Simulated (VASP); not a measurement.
# CoO (R3m) in VASP: a series of runs, part 2 of 2

VASP 6.6.1. Earlier steps stand in the parts before.

### 3 Single point, PBEsol+U, collinear spin, ferromagnetic start

Contents of INCAR:

```
SYSTEM = CoO
ALGO     = Normal         ! electronic algorithm
EDIFF    = 1E-6           ! SCF threshold, eV
ENCUT    = 700            ! plane-wave cutoff, eV
GGA      = PS             ! functional
GGA_COMPAT= .False.      
ISIF     = 2              ! what is computed and relaxed
ISMEAR   = -1             ! smearing method
ISPIN    = 2              ! spin polarisation
LASPH    = .True.         ! aspherical terms in the spheres
LCHARG   = .True.         ! write CHGCAR
LDAU     = .True.         ! DFT+U
LDAUJ    = 0 0          
LDAUL    = 2 -1           ! shell
LDAUPRINT= 1            
LDAUTYPE = 2            
LDAUU    = 8 0            ! U, eV
LELF     = .True.         ! ELF
LMAXMIX  = 4              ! l up to which the mixer works
LORBIT   = 11             ! projections on sites
LREAL    = .False.        ! projectors in reciprocal space
LVHAR    = .True.       
LWAVE    = .False.        ! write WAVECAR
MAGMOM   = 2 0            ! initial moments
NBANDS   = 22             ! bands
NELM     = 200            ! most SCF steps
PREC     = Accurate       ! precision mode
SIGMA    = 0.05           ! smearing width, eV
```

Contents of KPOINTS:

```
k-points
0
Gamma
  10 10 10
  0 0 0
```

Contents of POSCAR:

```
CoO
1.0
    1.6022198417      0.9250420569      2.5664708903
   -1.6022198417      0.9250420569      2.5664708903
    0.0000000000     -1.8500841138      2.5664708903
Co O
1 1
Direct
    0.9989783200      0.9989783200      0.9989783200
    0.7510210300      0.7510210300      0.7510210300
```

Potentials or basis: VASP PAW PBE potentials, release 64 (Co_sv, O).

On the command line:

```sh
$ cat potpaw_PBE.64/Co_sv/POTCAR potpaw_PBE.64/O/POTCAR > POTCAR
$ mpirun -np 1 vasp_std > vasp.out
```

OUTCAR:

```text
SYSTEM = CoO
   EDIFF = 1E-6
   ENCUT = 700
   GGA = PS
   ISIF = 2
   ISMEAR = -1
   ISPIN = 2
   LASPH = .True.
   LORBIT = 11
   LREAL = .False.
   NELM = 200
   PREC = Accurate

 ion  position               nearest neighbor table
   1  0.999  0.999  0.999-   2 1.91   2 1.96   2 1.96   2 1.96
   2  0.751  0.751  0.751-   1 1.91   1 1.96   1 1.96   1 1.96

  LATTYP: Found a trigonal (rhomboedric) cell.
 ALAT       =     3.1637926700
 COS(alpha) =     0.4870699110

  Lattice vectors:

 A1 = (   1.6022198417,   0.9250420569,   2.5664708903)
 A2 = (  -1.6022198417,   0.9250420569,   2.5664708903)
 A3 = (   0.0000000000,  -1.8500841138,   2.5664708903)

Analysis of symmetry for initial positions (statically):
[... 1450 lines left out ...]
  energy-cutoff  :      700.00
  volume of cell :       22.82
      direct lattice vectors                 reciprocal lattice vectors
     1.602219842  0.925042057  2.566470890     0.312067038  0.180171988  0.129880037
    -1.602219842  0.925042057  2.566470890    -0.312067038  0.180171988  0.129880037
     0.000000000 -1.850084114  2.566470890     0.000000000 -0.360343977  0.129880037

 POSITION                                       TOTAL-FORCE (eV/Angst)
 -----------------------------------------------------------------------------------
      0.00000      0.00000      7.69155         0.000000      0.000000      0.485489
      0.00000      0.00000      5.78242         0.000000      0.000000     -0.485489
 -----------------------------------------------------------------------------------
    total drift:                               -0.000000      0.000000      0.001464

  FREE ENERGIE OF THE ION-ELECTRON SYSTEM (eV)
  ---------------------------------------------------
  free  energy   TOTEN  =       -10.9296673768 eV

  energy  without entropy=      -10.9296668820  energy(sigma->0) =      -10.92966713

 total charge

# of ion       s       p       d       tot
------------------------------------------
    1        2.183   6.100   6.749  15.031
    2        1.537   3.513   0.000   5.049
--------------------------------------------------
tot          3.720   9.612   6.749  20.081

 magnetization (x)

# of ion       s       p       d       tot
------------------------------------------
    1        0.014   0.022   2.702   2.739
    2        0.012   0.096   0.000   0.109
--------------------------------------------------
tot          0.026   0.119   2.702   2.847
```

OSZICAR:

```text
N       E                     dE             d eps       ncg     rms          rms(c)
DAV:   1     0.279947056227E+03    0.27995E+03   -0.14652E+04 13166   0.271E+03
DAV:   2     0.465212017732E+01   -0.27529E+03   -0.26078E+03 15296   0.719E+02
DAV:   3    -0.874991341130E+01   -0.13402E+02   -0.13315E+02 14362   0.131E+02
[... 10 lines left out ...]
DAV:  14    -0.109296162503E+02   -0.58494E-04   -0.17496E-04 14068   0.130E-01    0.271E-02
DAV:  15    -0.109296292237E+02   -0.12973E-04   -0.26493E-05 15000   0.429E-02    0.158E-02
DAV:  16    -0.109296520864E+02   -0.22863E-04   -0.20133E-04 16102   0.115E-01    0.129E-02
DAV:  17    -0.109296640136E+02   -0.11927E-04   -0.15451E-04 16458   0.102E-01    0.724E-03
DAV:  18    -0.109296667450E+02   -0.27314E-05   -0.46300E-05 14286   0.578E-02    0.440E-03
DAV:  19    -0.109296673768E+02   -0.63184E-06   -0.38921E-06  9678   0.194E-02
   1 F= -.10929667E+02 E0= -.10929667E+02  d E =-.494820E-06  mag=     3.0000
```

stdout:

```text
POSCAR found type information on POSCAR CoO
 POSCAR found :  2 types and       2 ions
 scaLAPACK will be used
 -----------------------------------------------------------------------------
|                                                                             |
|                                                                             |
|     You enforced a specific xc type in the INCAR file but a different       |
|     I HOPE YOU KNOW WHAT YOU ARE DOING!                                     |
|                                                                             |
 -----------------------------------------------------------------------------

 LDA part: xc-table for (Slater+PW92), standard interpolation
 POSCAR, INCAR and KPOINTS ok, starting setup
 FFT: planning ... GRIDC
 FFT: planning ... GRID_SOFT
 FFT: planning ... GRID
 WAVECAR not read
 entering main loop
```

Run time: 5 min. Hardware: 1 thread of Intel Xeon Platinum 8259CL at 2.50GHz (Skylake/Cascade Lake), shared host; peak memory 0.26 GiB.

Results:

```
Free energy                                           : -10.9297 eV
Pressure                                              : 10.9 GPa
Largest force                                         : 0.485 eV/Å
Band gap on the k mesh                                : 0.82 eV
Net moment                                            : 3.00 μB per cell
Site moments                                          : Co +2.74; O +0.11 μB
Valence electrons inside the program's atomic spheres : Co 15.03; O 5.05
```

Forces on the atoms (eV/Å):
```
Co   0.000  0.000  0.485
O    0.000  0.000 -0.485
```

Stress tensor (GPa, compression positive):
```
 8.08  0.00  0.00
 0.00  8.08  0.00
 0.00  0.00 16.42
```

Eigenvalues of the final occupation matrices:
```tsv
site	spin	trace	eigenvalues
site 1 d	1	4.74	0.94 0.94 0.95 0.95 0.95
site 1 d	2	2.03	0.06 0.06 0.06 0.93 0.93
```

Caveat: the stress differs along the axes, from 8 to 16 GPa; the PAW data sets were made with another functional, which shifts forces and pressure a little; a cell with one magnetic atom can't hold antiferromagnetic order, which such compounds often take.
